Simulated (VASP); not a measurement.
# LiTlS2 (P1) in VASP: single point with PBEsol

Aim: the single point of LiTlS2 with PBEsol.

All numbers are computed with VASP 6.6.1; they aren't measurements. Logs are shortened: lines on timing, memory, paths and dates and some standing lists are left out, and cuts for length are marked.

**1. The cell of the first run**

The typed cell holds 16 atoms: a = 8.141 Å, b = 8.141 Å, c = 5.724 Å, α = 90.00°, β = 90.00°, γ = 90.00°.

**2. Single point, PBEsol**

File INCAR:

```
SYSTEM = LiTlS2
PREC = Accurate ; ENCUT = 520
EDIFF = 1E-7 ; ISMEAR = -1
SIGMA = 0.039 ; LREAL = Auto
LASPH = .TRUE. ; NELM = 80
ALGO = Normal ; ISIF = 2
LWAVE = .FALSE. ; LCHARG = .FALSE.
GGA = PS ; NBANDS = 70
```

File KPOINTS:

```
Automatic mesh
0
G
  2 2 2
  0 0 0
```

File POSCAR:

```
LiTlS2
1.0
    8.1410760000      0.0000000000      0.0000000000
    0.0000000000      8.1410760000      0.0000000000
    0.0000000000      0.0000000000      5.7240740000
Li S Tl
4 8 4
Direct
   -0.0054677048     -0.0062850414      0.0029513944
    0.0107914482      0.5188061136     -0.0154288711
    0.4974525480      0.0164840618      0.0021096862
    0.4898167024      0.5056420060     -0.0006734714
   -0.0059126091      0.2413865194      0.2263028046
    0.2426544108      0.0041033888      0.7648370723
   -0.0001045316      0.7502835006      0.2311173825
    0.2552742414      0.5020246709      0.7657890167
    0.4947778402      0.2519937168      0.2316778225
    0.7466374224     -0.0013381524      0.7615326077
    0.5108022576      0.7495822420      0.2361821318
    0.7487106127      0.5013730372      0.7836940962
    0.2486261030      0.2517333090      0.5023347008
    0.2526349097      0.7489466994      0.4991137431
    0.7523073117      0.2529659470      0.4969724361
    0.7491071205      0.7509748097      0.4980721773
```

Potentials or basis: VASP PAW PBE potentials, release 64 (Li_sv, S, Tl_d).

Launch:

```bash
cat potpaw_PBE.64/Li_sv/POTCAR potpaw_PBE.64/S/POTCAR potpaw_PBE.64/Tl_d/POTCAR > POTCAR
mpirun -np 1 vasp_std > vasp.out
```

OUTCAR:

```text
SYSTEM = LiTlS2
   PREC = Accurate
   ENCUT = 520
   EDIFF = 1E-7
   ISMEAR = -1
   LREAL = Auto
   LASPH = .TRUE.
   NELM = 80
   ISIF = 2
   GGA = PS

 ion  position               nearest neighbor table
   1  0.995  0.994  0.003-   7 2.37   5 2.39   6 2.44  10 2.45
   2  0.011  0.519  0.985-   8 2.36   7 2.36  12 2.43   5 2.65
   3  0.497  0.016  0.002-   9 2.32  10 2.46   6 2.48  11 2.56
   4  0.490  0.506  0.999-   8 2.33  11 2.41  12 2.44   9 2.46
   5  0.994  0.241  0.226-   1 2.39  15 2.51  13 2.61   2 2.65
   6  0.243  0.004  0.765-   1 2.44   3 2.48  13 2.51  14 2.58
   7  1.000  0.750  0.231-   2 2.36   1 2.37  16 2.55  14 2.57
   8  0.255  0.502  0.766-   4 2.33   2 2.36  14 2.52  13 2.54
   9  0.495  0.252  0.232-   3 2.32   4 2.46  13 2.53  15 2.59
  10  0.747  0.999  0.762-   1 2.45   3 2.46  16 2.52  15 2.57
  11  0.511  0.750  0.236-   4 2.41  16 2.45   3 2.56  14 2.59
  12  0.749  0.501  0.784-   2 2.43   4 2.44  15 2.60  16 2.61
  13  0.249  0.252  0.502-   6 2.51   9 2.53   8 2.54   5 2.61  15 4.04  14 4.05  14 4.09  15 4.10

  14  0.253  0.749  0.499-   8 2.52   7 2.57   6 2.58  11 2.59  16 4.04  13 4.05  13 4.09  16 4.10

  15  0.752  0.253  0.497-   5 2.51  10 2.57   9 2.59  12 2.60  13 4.04  16 4.05  16 4.09  13 4.10

  16  0.749  0.751  0.498-  11 2.45  10 2.52   7 2.55  12 2.61  14 4.04  15 4.05  15 4.09  14 4.10

  LATTYP: Found a simple tetragonal cell.
 ALAT       =     8.1410760000
 C/A-ratio  =     0.7031102523

  Lattice vectors:

 A1 = (   8.1410760000,   0.0000000000,   0.0000000000)
 A2 = (   0.0000000000,   8.1410760000,   0.0000000000)
 A3 = (   0.0000000000,   0.0000000000,   5.7240740000)

Analysis of symmetry for initial positions (statically):
=====================================================================
 Subroutine PRICEL returns:
 Original cell was already a primitive cell.

 Routine SETGRP: Setting up the symmetry group for a
 simple tetragonal supercell.

 Subroutine GETGRP returns: Found  1 space group operations
 (whereof  1 operations were pure point group operations)
 out of a pool of 16 trial point group operations.

The static configuration has the point symmetry C_1 .

Analysis of symmetry for dynamics (positions and initial velocities):
=====================================================================
 Subroutine PRICEL returns:
 Original cell was already a primitive cell.

 Routine SETGRP: Setting up the symmetry group for a
 simple tetragonal supercell.

 Subroutine GETGRP returns: Found  1 space group operations
 (whereof  1 operations were pure point group operations)
 out of a pool of 16 trial point group operations.

The dynamic configuration has the point symmetry C_1 .

 Subroutine INISYM returns: Found  1 space group operations
 (whereof  1 operations are pure point group operations),
 and found     1 'primitive' translations

----------------------------------------------------------------------------------------

                                     Primitive cell

  volume of cell :     379.3751

  direct lattice vectors                    reciprocal lattice vectors
     8.141076000  0.000000000  0.000000000     0.122833886  0.000000000  0.000000000
     0.000000000  8.141076000  0.000000000     0.000000000  0.122833886  0.000000000
     0.000000000  0.000000000  5.724074000     0.000000000  0.000000000  0.174700746

  length of vectors
     8.141076000  8.141076000  5.724074000     0.122833886  0.122833886  0.174700746

  position of ions in fractional coordinates (direct lattice)
     0.994532295  0.993714959  0.002951394
     0.010791448  0.518806114  0.984571129
     0.497452548  0.016484062  0.002109686
     0.489816702  0.505642006  0.999326529
     0.994087391  0.241386519  0.226302805
     0.242654411  0.004103389  0.764837072
[... 8 lines left out ...]
     0.752307312  0.252965947  0.496972436
     0.749107120  0.750974810  0.498072177

  ion indices of the primitive-cell ions
   primitive index   ion index
                 1           1
                 2           2
                 3           3
                 4           4
                 5           5
                 6           6
[... 8 lines left out ...]
                15          15
                16          16

----------------------------------------------------------------------------------------

 KPOINTS: Automatic mesh

Automatic generation of k-mesh.
 Grid dimensions read from file:
 generate k-points for:    2    2    2

 Generating k-lattice:

  Cartesian coordinates                     Fractional coordinates (reciprocal lattice)
     0.061416943  0.000000000  0.000000000     0.500000000  0.000000000  0.000000000
     0.000000000  0.061416943  0.000000000     0.000000000  0.500000000  0.000000000
     0.000000000  0.000000000  0.087350373     0.000000000  0.000000000  0.500000000

  Length of vectors
     0.061416943  0.061416943  0.087350373

  Shift w.r.t. Gamma in fractional coordinates (k-lattice)
     0.000000000  0.000000000  0.000000000

 Subroutine IBZKPT returns following result:
 ===========================================

 Found      8 irreducible k-points:

 Following reciprocal coordinates:
            Coordinates               Weight
  0.000000  0.000000  0.000000      1.000000
  0.500000  0.000000  0.000000      1.000000
  0.000000  0.500000  0.000000      1.000000
  0.500000  0.500000  0.000000      1.000000
  0.000000  0.000000  0.500000      1.000000
  0.500000  0.000000  0.500000      1.000000
  0.000000  0.500000  0.500000      1.000000
  0.500000  0.500000  0.500000      1.000000
   k-points           NKPTS =      8   k-points in BZ     NKDIM =      8   number of bands    NBANDS=     70
   number of dos      NEDOS =    301   number of ions     NIONS =     16
   total plane-waves  NPLWV = 196608
   dimension x,y,z NGX =    64 NGY =   64 NGZ =   48
   dimension x,y,z NGXF=   128 NGYF=  128 NGZF=   96
   ions per type =               4   8   4
   NGX,Y,Z   is equivalent  to a cutoff of  13.07, 13.07, 13.94 a.u.
   NGXF,Y,Z  is equivalent  to a cutoff of  26.14, 26.14, 27.88 a.u.
 SYSTEM =  LiTlS2
   PREC   = accura    normal or accurate (medium, high low for compatibility)
   ISTART =      0    job   : 0-new  1-cont  2-samecut
   ICHARG =      2    charge: 1-file 2-atom 10-const
   ISPIN  =      1    spin polarized calculation?
   LNONCOLLINEAR =      F non collinear calculations
   LSORBIT =      F    spin-orbit coupling
   LASPH  =      T    aspherical Exc in radial PAW
   ENCUT  =  520.0 eV  38.22 Ry    6.18 a.u.  15.14 15.14 10.64*2*pi/ulx,y,z
   NELM   =     80;   NELMIN=  2; NELMDL= -5     # of ELM steps
   EDIFF  = 0.1E-06   stopping-criterion for ELM
   LREAL  =      T    real-space projection
   EDIFFG = 0.1E-05   stopping-criterion for IOM
   NSW    =      0    number of steps for IOM
   IBRION =     -1    ionic relax: 0-MD 1-quasi-New 2-CG
   NFREE  =      0    steps in history (QN), initial steepest desc. (CG)
   ISIF   =      2    stress and relaxation
   ISYM   =      2    0-nonsym 1-usesym 2-fastsym
   POTIM  = 0.5000    time-step for ionic-motion
   TEBEG  =    0.0;   TEEND  =   0.0 temperature during run
   PSTRESS=    0.0 pullay stress
   NELECT =     112.0000    total number of electrons
   NUPDOWN=      -1.0000    fix difference up-down
   EMIN   =  10.00;   EMAX   =-10.00  energy-range for DOS
   EFERMI =   0.00;   METHOD = LEGACY
   ISMEAR =    -1;   SIGMA  =   0.04  broadening in eV -4-tet -1-fermi 0-gaus
   EFERMI_NEDOS =   21; number of points for ismear=-14 and -15
   IALGO  =     38    algorithm
   IMIX   =      4    mixing-type and parameters
     AMIX     =   0.40;   BMIX     =  1.00
     AMIX_MAG =   1.60;   BMIX_MAG =  1.00
  volume/ion in A,a.u.               =      23.71       160.01
  Fermi-wavevector in a.u.,A,eV,Ry     =   1.090079  2.059950 16.167419  1.188272
  Thomas-Fermi vector in A             =   2.226296
   LORBIT       =      0    0 simple, 1 ext, 2 COOP (PROOUT), +10 PAW based schemes
   GGA     = PS    functional components
   LHFCALC =     F    Hartree Fock is set to
   AEXX    =    0.0000 exact exchange contribution
   IVDW    =     0    specifies the selected vdW correction
   LEPSILON=     F    determine dielectric tensor
   LRPA    =     F    only Hartree local field effects (RPA)
 non-spin polarized calculation
  energy-cutoff  :      520.00
  volume of cell :      379.38
 maximum number of plane-waves:     10265
 NGX is ok and might be reduce to    64
   NGX = 31   NGY = 31   NGZ = 21

 number of electron     111.9999998 magnetization

 Free energy of the ion-electron system (eV)
  ---------------------------------------------------
  ext. energy  EPLUGINS =         0.00000000
  ---------------------------------------------------
  free energy    TOTEN  =       -63.16226578 eV

  energy without entropy =      -63.16225463  energy(sigma->0) =      -63.16226021

 E-fermi :   2.6072     XC(G=0):  -8.7915

 val. band max:        2.2009752535   @ k =   0.0000   0.0000   0.0000
 cond. band min:       2.9932740001   @ k =   0.0000   0.0000   0.0000
 fundamental gap:      0.7922987466
 Fermi energy:         2.6071676366

 k-point     1 :       0.0000    0.0000    0.0000
  band No.  band energies     occupation
      1     -41.2327      2.00000
      2     -41.1982      2.00000
      3     -41.1386      2.00000
      4     -41.0970      2.00000
      5     -10.0981      2.00000
      6      -9.9611      2.00000
[... 60 lines left out ...]
     67       7.9746      0.00000
     68       8.0336      0.00000

 k-point     2 :       0.5000    0.0000    0.0000
  band No.  band energies     occupation
      1     -41.2327      2.00000
      2     -41.1982      2.00000
      3     -41.1386      2.00000
      4     -41.0970      2.00000
      5     -10.0551      2.00000
      6      -9.9666      2.00000
[... 60 lines left out ...]
     67       7.5939      0.00000
     68       7.6259      0.00000

 k-point     3 :       0.0000    0.5000    0.0000
  band No.  band energies     occupation
      1     -41.2327      2.00000
      2     -41.1982      2.00000
      3     -41.1386      2.00000
      4     -41.0970      2.00000
      5     -10.0472      2.00000
      6      -9.9740      2.00000
[... 60 lines left out ...]
     67       7.5770      0.00000
     68       7.6285      0.00000

 k-point     4 :       0.5000    0.5000    0.0000
  band No.  band energies     occupation
      1     -41.2327      2.00000
      2     -41.1982      2.00000
      3     -41.1386      2.00000
      4     -41.0970      2.00000
      5     -10.0249      2.00000
      6      -9.9583      2.00000
[... 60 lines left out ...]
     67       7.5604      0.00000
     68       7.6181      0.00000

 k-point     5 :       0.0000    0.0000    0.5000
  band No.  band energies     occupation
      1     -41.2326      2.00000
      2     -41.1981      2.00000
      3     -41.1386      2.00000
      4     -41.0969      2.00000
      5     -10.0151      2.00000
      6      -9.9667      2.00000
[... 60 lines left out ...]
     67       8.3566      0.00000
     68       8.4364      0.00000

 k-point     6 :       0.5000    0.0000    0.5000
  band No.  band energies     occupation
      1     -41.2327      2.00000
      2     -41.1982      2.00000
      3     -41.1386      2.00000
      4     -41.0970      2.00000
      5     -10.0129      2.00000
      6      -9.9570      2.00000
[... 60 lines left out ...]
     67       8.0178      0.00000
     68       8.1192      0.00000

 k-point     7 :       0.0000    0.5000    0.5000
  band No.  band energies     occupation
      1     -41.2327      2.00000
      2     -41.1982      2.00000
      3     -41.1386      2.00000
      4     -41.0970      2.00000
      5     -10.0066      2.00000
      6      -9.9596      2.00000
[... 60 lines left out ...]
     67       8.0928      0.00000
     68       8.1078      0.00000

 k-point     8 :       0.5000    0.5000    0.5000
  band No.  band energies     occupation
      1     -41.2327      2.00000
      2     -41.1982      2.00000
      3     -41.1386      2.00000
      4     -41.0970      2.00000
      5     -10.0043      2.00000
      6      -9.9503      2.00000
[... 60 lines left out ...]
     67       8.3199      0.00000
     68       8.4209      0.00000
 [bands above 68 left out]

------------------------ aborting loop because EDIFF is reached ----------------------------------------

  FORCE on cell =-STRESS in cart. coord.  units (eV):
  Direction    XX          YY          ZZ          XY          YZ          ZX
  --------------------------------------------------------------------------------------
  -------------------------------------------------------------------------------------
  Total       -1.3850605     -1.8108889     -1.7800819     -0.0218239      0.3693565      0.1232607
  in kB       -5.8493884     -7.6477472     -7.5176430     -0.0921668      1.5598667      0.5205545
  external PRESSURE =      -7.0049262 kB  Pullay stress =       0.0000000 kB

 VOLUME and BASIS-vectors are now :
 -----------------------------------------------------------------------------
  energy-cutoff  :      520.00
  volume of cell :      379.38
      direct lattice vectors                 reciprocal lattice vectors
     8.141076000  0.000000000  0.000000000     0.122833886  0.000000000  0.000000000
     0.000000000  8.141076000  0.000000000     0.000000000  0.122833886  0.000000000
     0.000000000  0.000000000  5.724074000     0.000000000  0.000000000  0.174700746

 POSITION                                       TOTAL-FORCE (eV/Angst)
 -----------------------------------------------------------------------------------
      8.09656      8.08991      0.01689        -0.026165      0.067596     -0.127936
      0.08785      4.22364      5.63576        -0.244774     -0.396666      0.140390
      4.04980      0.13420      0.01208        -0.004818     -0.386078     -0.137666
      3.98764      4.11647      5.72022         0.310852     -0.097081      0.122936
      8.09294      1.96515      1.29537         0.405505      0.441106      0.034469
      1.97547      0.03341      4.37798         0.121134     -0.280770      0.164821
[... 8 lines left out ...]
      6.12459      2.05941      2.84471        -0.186022      0.149946      0.259568
      6.09854      6.11374      2.85100         0.375101     -0.308868      0.530334
 -----------------------------------------------------------------------------------
    total drift:                               -0.000640     -0.001232      0.004015

  FREE ENERGIE OF THE ION-ELECTRON SYSTEM (eV)
  ---------------------------------------------------
  free  energy   TOTEN  =       -63.1622657800 eV

  energy  without entropy=      -63.1622546349  energy(sigma->0) =      -63.16226021
```

Run time: 4 min. Hardware: 1 thread of Intel Xeon 6975P-C (Granite Rapids), shared host; peak memory 0.5 GiB.

What came out:

* Free energy: -63.1623 eV
* Largest force: 0.923 eV/Å
* Band gap on the k mesh: 0.79 eV

Forces on the atoms (eV/Å):
```
Li  -0.026  0.068 -0.128
Li  -0.245 -0.397  0.140
Li  -0.005 -0.386 -0.138
Li   0.311 -0.097  0.123
S    0.406  0.441  0.034
S    0.121 -0.281  0.165
S    0.204 -0.037  0.185
S   -0.147  0.003 -0.042
S    0.132  0.282  0.151
S   -0.019  0.198  0.187
S   -0.806  0.173 -0.416
S    0.060 -0.017 -0.503
Tl  -0.250 -0.103 -0.358
Tl   0.074  0.311 -0.190
Tl  -0.186  0.150  0.260
Tl   0.375 -0.309  0.530
```

Caveat: the k points lie up to 0.55 Å⁻¹ apart; the cutoff is under 1.25 times the usual one of these potentials, so pressure, stress and relaxed cells hold a basis-set (Pulay) error; the atoms stand as in a frame of molecular dynamics; the PAW data sets were made with another functional, which shifts forces and pressure a little; spin-orbit coupling is left out, which moves the levels of the heavy elements.
